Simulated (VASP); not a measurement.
# MgO (P6_3mc) in VASP: vibrations by perturbation theory with PBE

Aim: the vibrations by perturbation theory of MgO with PBE.

Everything below comes from runs of VASP 6.6.1. Logs are shortened: lines on timing, memory, paths and dates and some standing lists are left out, and cuts for length are marked.

**1. The cell of the first run**

Symmetry: P6_3mc, No. 186, hexagonal system. Conventional cell: a = 3.315 Å, b = 3.315 Å, c = 5.122 Å, α = 90.00°, β = 90.00°, γ = 120.00°. Mg (site symmetry 3m) has 4 O at 1.99 to 2.01 Å within 2.6 Å. Within 2.6 Å of O (site symmetry 3m) lie 4 Mg at 1.99 to 2.01 Å.

**2. Vibrations by perturbation theory, PBE**

Input file INCAR:

```
SYSTEM = MgO
  PREC = Accurate
  ENCUT = 520
  EDIFF = 1E-8
  ISMEAR = 0
  SIGMA = 0.05
  LREAL = .False.
  LASPH = .True.
  NELM = 80
  ALGO = Normal
  ISIF = 2
  LWAVE = .False.
  LCHARG = .False.
  GGA = PE
  IBRION = 8
  NSW = 1
```

Input file KPOINTS:

```
Automatic mesh
0
Gamma
  9 9 4
  0 0 0
```

Input file POSCAR:

```
MgO
1.0
    3.3152851939      0.0000000000      0.0000000000
   -1.6576425970      2.8711211987      0.0000000000
    0.0000000000      0.0000000000     10.2430960635
Mg O
4 4
Direct
    0.3333333333      0.6666666667      0.0031594155
    0.3333333333      0.6666666667      0.5031594155
    0.6666666667      0.3333333333      0.2531594155
    0.6666666667      0.3333333333      0.7531594155
    0.3333333333      0.6666666667      0.1991405845
    0.3333333333      0.6666666667      0.6991405845
    0.6666666667      0.3333333333      0.4491405845
    0.6666666667      0.3333333333      0.9491405845
```

Potentials or basis: VASP PAW PBE potentials, release 64 (Mg, O).

Launch:

```
$ cat potpaw_PBE.64/Mg/POTCAR potpaw_PBE.64/O/POTCAR > POTCAR
$ mpirun -np 1 vasp_std > vasp.out
```

OUTCAR:

```text
SYSTEM = MgO
   PREC = Accurate
   ENCUT = 520
   EDIFF = 1E-8
   ISMEAR = 0
   LREAL = .False.
   LASPH = .True.
   NELM = 80
   ISIF = 2
   GGA = PE
   IBRION = 8
   NSW = 1

 ion  position               nearest neighbor table
   1  0.333  0.667  0.003-   8 1.99   8 1.99   8 1.99   5 2.01   4 3.20   3 3.20   3 3.20   4 3.20
                             4 3.20   3 3.20
   2  0.333  0.667  0.503-   7 1.99   7 1.99   7 1.99   6 2.01   4 3.20   3 3.20   3 3.20   4 3.20
                             4 3.20   3 3.20
   3  0.667  0.333  0.253-   5 1.99   5 1.99   5 1.99   7 2.01   1 3.20   2 3.20   2 3.20   1 3.20
                             2 3.20   1 3.20
   4  0.667  0.333  0.753-   6 1.99   6 1.99   6 1.99   8 2.01   1 3.20   2 3.20   2 3.20   1 3.20
                             2 3.20   1 3.20
   5  0.333  0.667  0.199-   3 1.99   3 1.99   3 1.99   1 2.01
   6  0.333  0.667  0.699-   4 1.99   4 1.99   4 1.99   2 2.01
   7  0.667  0.333  0.449-   2 1.99   2 1.99   2 1.99   3 2.01
   8  0.667  0.333  0.949-   1 1.99   1 1.99   1 1.99   4 2.01
[... 7 lines left out ...]
 A1 = (   3.3152851939,   0.0000000000,   0.0000000000)
 A2 = (  -1.6576425970,   2.8711211987,   0.0000000000)
 A3 = (   0.0000000000,   0.0000000000,  10.2430960635)

Analysis of symmetry for initial positions (statically):
=====================================================================
 Subroutine PRICEL returns following result:

  LATTYP: Found a hexagonal cell.
 ALAT       =     3.3152851939
 C/A-ratio  =     1.5448287952

  Lattice vectors:

 A1 = (   3.3152851939,   0.0000000000,   0.0000000000)
 A2 = (  -1.6576425970,   2.8711211987,   0.0000000000)
 A3 = (   0.0000000000,   0.0000000000,   5.1215480317)

   2 primitive cells build up your supercell.

 Routine SETGRP: Setting up the symmetry group for a
 hexagonal supercell.

 Subroutine GETGRP returns: Found 12 space group operations
 (whereof  6 operations were pure point group operations)
 out of a pool of 24 trial point group operations.

The static configuration has the point symmetry C_3v.
 The point group associated with its full space group is C_6v.

Analysis of symmetry for dynamics (positions and initial velocities):
=====================================================================
 Subroutine PRICEL returns following result:

  LATTYP: Found a hexagonal cell.
 ALAT       =     3.3152851939
 C/A-ratio  =     1.5448287952

  Lattice vectors:

 A1 = (   3.3152851939,   0.0000000000,   0.0000000000)
 A2 = (  -1.6576425970,   2.8711211987,   0.0000000000)
[... 784 lines left out ...]
  FREE ENERGIE OF THE ION-ELECTRON SYSTEM (eV)
  ---------------------------------------------------
  free  energy   TOTEN  =       -47.0698811853 eV

  energy  without entropy=      -47.0698811853  energy(sigma->0) =      -47.06988119

[... ionic steps 2 to 15 ...]

--------------------------------------- Ionic step       16  -------------------------------------------

------------------------ aborting loop because EDIFF is reached ----------------------------------------

[... ionic steps 17 to 17 ...]

--------------------------------------- Ionic step       18  -------------------------------------------

 Free energy of the ion-electron system (eV)
  ---------------------------------------------------
  ---------------------------------------------------
  free energy    TOTEN  =        -0.38914193 eV

  energy without entropy =       -0.38914193

------------------------ aborting loop because EDIFF is reached ----------------------------------------

 INTERNAL STRAIN TENSOR  FOR ION    5  DIRECTION 3   (eV/Angst):
 -----------------------------------------------------------------------------
     3.92964 -0.00000 -0.00000
    -0.00000  3.92964  0.00000
     0.00000 -0.00000 -9.77304

 INTERNAL STRAIN TENSOR FOR ION    8 for displacements in x,y,z  (eV/Angst):
          X           Y           Z          XY          YZ          ZX
  --------------------------------------------------------------------------------
  x    -0.00000     0.00000     0.00000     7.58685    -0.00000     3.63124
  y     7.58685    -7.58685     0.00000     0.00000     3.56606    -0.00000
  z     3.92964     3.92964    -9.77304    -0.00000     0.00000     0.00000

 SECOND DERIVATIVES (NOT SYMMETRIZED)
 ------------------------------------
               1X          1Y          1Z          2X          2Y          2Z          3X          3Y          3Z          4X          4Y          4Z          5X          5Y          5Z          6X          6Y          6Z          7X          7Y          7Z          8X          8Y          8Z
  1X    -9.497576    0.000000    0.000000    0.013774   -0.000000   -0.000000    0.256198   -0.000000   -0.000000    0.256240   -0.000000    0.000000    0.631661   -0.000000    0.000000    0.125590   -0.000000   -0.000000    0.015624   -0.000000    0.000000    8.198489   -0.000000    0.000000
  1Y     0.000000   -9.497576    0.000000   -0.000000    0.013774    0.000000   -0.000000    0.256198    0.000000   -0.000000    0.256240   -0.000000   -0.000000    0.631661    0.000000   -0.000000    0.125590    0.000000   -0.000000    0.015624    0.000000   -0.000000    8.198489   -0.000000
  1Z    -0.000000    0.000000  -13.812830    0.000000    0.000000    2.202897    0.000000    0.000000    2.487520    0.000000   -0.000000    2.487931   -0.000000   -0.000000    5.265100    0.000000    0.000000   -2.264251   -0.000000    0.000000   -2.245536    0.000000   -0.000000    5.879170
  2X     0.013774   -0.000000   -0.000000   -9.497576    0.000000    0.000000    0.256240   -0.000000    0.000000    0.256198   -0.000000   -0.000000    0.125590   -0.000000   -0.000000    0.631661   -0.000000    0.000000    8.198489   -0.000000    0.000000    0.015624   -0.000000    0.000000
  2Y    -0.000000    0.013774    0.000000    0.000000   -9.497576    0.000000   -0.000000    0.256240   -0.000000   -0.000000    0.256198    0.000000   -0.000000    0.125590    0.000000   -0.000000    0.631661    0.000000   -0.000000    8.198489   -0.000000   -0.000000    0.015624    0.000000
  2Z     0.000000    0.000000    2.202897   -0.000000    0.000000  -13.812830    0.000000   -0.000000    2.487931    0.000000    0.000000    2.487520    0.000000    0.000000   -2.264251   -0.000000   -0.000000    5.265100    0.000000   -0.000000    5.879170   -0.000000    0.000000   -2.245536
  3X     0.256240   -0.000000   -0.000000    0.256198   -0.000000    0.000000   -9.497576    0.000000   -0.000000    0.013774   -0.000000    0.000000    8.198489   -0.000000   -0.000000    0.015624   -0.000000    0.000000    0.631661   -0.000000    0.000000    0.125590   -0.000000    0.000000
  3Y    -0.000000    0.256240    0.000000   -0.000000    0.256198    0.000000    0.000000   -9.497576    0.000000   -0.000000    0.013774    0.000000   -0.000000    8.198489    0.000000   -0.000000    0.015624   -0.000000   -0.000000    0.631661   -0.000000   -0.000000    0.125590   -0.000000
  3Z     0.000000    0.000000    2.487931   -0.000000   -0.000000    2.487520    0.000000   -0.000000  -13.812830   -0.000000    0.000000    2.202897    0.000000    0.000000    5.879170    0.000000    0.000000   -2.245536    0.000000    0.000000    5.265100    0.000000   -0.000000   -2.264251
  4X     0.256198   -0.000000    0.000000    0.256240   -0.000000   -0.000000    0.013774   -0.000000    0.000000   -9.497576    0.000000   -0.000000    0.015624   -0.000000    0.000000    8.198489   -0.000000   -0.000000    0.125590   -0.000000    0.000000    0.631661   -0.000000    0.000000
  4Y    -0.000000    0.256198    0.000000   -0.000000    0.256240    0.000000   -0.000000    0.013774    0.000000    0.000000   -9.497576    0.000000   -0.000000    0.015624   -0.000000   -0.000000    8.198489    0.000000   -0.000000    0.125590   -0.000000   -0.000000    0.631661   -0.000000
  4Z    -0.000000   -0.000000    2.487520    0.000000    0.000000    2.487931   -0.000000    0.000000    2.202897    0.000000   -0.000000  -13.812830    0.000000    0.000000   -2.245536    0.000000    0.000000    5.879170    0.000000   -0.000000   -2.264251    0.000000    0.000000    5.265100
  5X     0.630669   -0.000000   -0.000000    0.124202   -0.000000   -0.000000    8.198435   -0.000000    0.000000    0.013717   -0.000000   -0.000000   -9.541328    0.000000   -0.000000   -0.002126    0.000000   -0.000000    0.288102   -0.000000    0.000000    0.288330   -0.000000    0.000000
  5Y    -0.000000    0.630669   -0.000000   -0.000000    0.124202   -0.000000   -0.000000    8.198435    0.000000   -0.000000    0.013717   -0.000000    0.000000   -9.541328    0.000000    0.000000   -0.002126    0.000000   -0.000000    0.288102   -0.000000   -0.000000    0.288330    0.000000
  5Z    -0.000000   -0.000000    5.244824    0.000000    0.000000   -2.227896    0.000000   -0.000000    5.851839    0.000000    0.000000   -2.224118   -0.000000    0.000000  -13.471485   -0.000000    0.000000    2.219633   -0.000000    0.000000    2.297756    0.000000    0.000000    2.309447
  6X     0.124202   -0.000000   -0.000000    0.630669   -0.000000   -0.000000    0.013717   -0.000000   -0.000000    8.198435   -0.000000    0.000000   -0.002126    0.000000   -0.000000   -9.541328    0.000000   -0.000000    0.288330   -0.000000    0.000000    0.288102   -0.000000    0.000000
  6Y    -0.000000    0.124202   -0.000000   -0.000000    0.630669   -0.000000   -0.000000    0.013717   -0.000000   -0.000000    8.198435    0.000000    0.000000   -0.002126    0.000000    0.000000   -9.541328    0.000000   -0.000000    0.288330    0.000000   -0.000000    0.288102   -0.000000
  6Z     0.000000    0.000000   -2.227896   -0.000000   -0.000000    5.244824    0.000000    0.000000   -2.224118    0.000000   -0.000000    5.851839   -0.000000    0.000000    2.219633   -0.000000    0.000000  -13.471485    0.000000    0.000000    2.309447   -0.000000    0.000000    2.297756
  7X     0.013717   -0.000000    0.000000    8.198435   -0.000000    0.000000    0.630669   -0.000000    0.000000    0.124202   -0.000000    0.000000    0.288330   -0.000000    0.000000    0.288102   -0.000000    0.000000   -9.541328    0.000000    0.000000   -0.002126    0.000000    0.000000
  7Y    -0.000000    0.013717    0.000000   -0.000000    8.198435    0.000000   -0.000000    0.630669   -0.000000   -0.000000    0.124202    0.000000   -0.000000    0.288330    0.000000   -0.000000    0.288102    0.000000    0.000000   -9.541328   -0.000000    0.000000   -0.002126    0.000000
  7Z    -0.000000    0.000000   -2.224118    0.000000    0.000000    5.851839   -0.000000    0.000000    5.244824    0.000000   -0.000000   -2.227896   -0.000000   -0.000000    2.309447    0.000000    0.000000    2.297756    0.000000   -0.000000  -13.471485    0.000000   -0.000000    2.219633
  8X     8.198435   -0.000000    0.000000    0.013717   -0.000000    0.000000    0.124202   -0.000000    0.000000    0.630669   -0.000000    0.000000    0.288102   -0.000000    0.000000    0.288330   -0.000000    0.000000   -0.002126    0.000000    0.000000   -9.541328    0.000000    0.000000
  8Y    -0.000000    8.198435    0.000000   -0.000000    0.013717    0.000000   -0.000000    0.124202    0.000000   -0.000000    0.630669   -0.000000   -0.000000    0.288102    0.000000   -0.000000    0.288330    0.000000    0.000000   -0.002126    0.000000    0.000000   -9.541328   -0.000000
  8Z     0.000000    0.000000    5.851839   -0.000000    0.000000   -2.224118    0.000000   -0.000000   -2.227896   -0.000000    0.000000    5.244824    0.000000    0.000000    2.297756   -0.000000   -0.000000    2.309447    0.000000   -0.000000    2.219633    0.000000   -0.000000  -13.471485

 Eigenvectors and eigenvalues of the dynamical matrix
 ----------------------------------------------------

   1 f  =   18.512841 THz   116.319610 2PiTHz  617.521904 cm-1    76.562924 meV
             X         Y         Z           dx          dy          dz
     -0.000000  1.914081  0.032362    -0.000000   -0.000000    0.289164
     -0.000000  1.914081  5.153910    -0.000000    0.000000   -0.289164
      1.657643  0.957040  2.593136    -0.000000    0.000000    0.311992
      1.657643  0.957040  7.714684     0.000000    0.000000   -0.311992
     -0.000000  1.914081  2.039816    -0.000000    0.000000   -0.564841
     -0.000000  1.914081  7.161364     0.000000   -0.000000    0.564841
      1.657643  0.957040  4.600590     0.000000   -0.000000    0.000248
      1.657643  0.957040  9.722138    -0.000000    0.000000   -0.000248
[... 243 lines left out ...]
  24 f/i=    0.004857 THz     0.030520 2PiTHz    0.162027 cm-1     0.020089 meV
             X         Y         Z           dx          dy          dz
     -0.000000  1.914081  0.032362     0.000000    0.000000   -0.388392
     -0.000000  1.914081  5.153910     0.000000    0.000000   -0.388392
      1.657643  0.957040  2.593136     0.000000    0.000000   -0.388392
      1.657643  0.957040  7.714684     0.000000    0.000000   -0.388392
     -0.000000  1.914081  2.039816     0.000000    0.000000   -0.314884
     -0.000000  1.914081  7.161364     0.000000    0.000000   -0.314884
      1.657643  0.957040  4.600590     0.000000    0.000000   -0.314884
      1.657643  0.957040  9.722138     0.000000    0.000000   -0.314884

--------------------------------------------------------------------------------------------------------

 ELASTIC MODULI CONTR FROM IONIC RELAXATION (kBar)
 Direction    XX          YY          ZZ          XY          YZ          ZX
 --------------------------------------------------------------------------------
 XX        -548.7889    243.1187    380.0788      0.0000      0.0000     -0.0000
 YY         243.1187   -548.7889    380.0788      0.0000      0.0000      0.0000
 ZZ         380.0788    380.0788   -945.2009     -0.0000     -0.0000      0.0000
 XY           0.0000      0.0000     -0.0000   -395.9538      0.0000      0.0000
 YZ           0.0000     -0.0000     -0.0000      0.0000    -89.3781      0.0000
 ZX          -0.0000      0.0000      0.0000      0.0000      0.0000    -94.1908
 --------------------------------------------------------------------------------
```

Run time: 29 min. Hardware: 1 thread of Intel Xeon Platinum 8259CL at 2.50GHz (Skylake/Cascade Lake), shared host; peak memory 0.78 GiB.

What came out:

| Property | Result |
| --- | --- |
| Highest phonon frequency at Γ, LO-TO splitting left out | 618 cm⁻¹ |

Phonon frequencies in cm⁻¹ (negative: imaginary):
```tsv
q point	frequencies
(0.000, 0.000, 0.000)	0 0 0 134 134 134 134 186 186 254 254 430 433 499 499 501 501 501 501 503 503 520 618 618
```
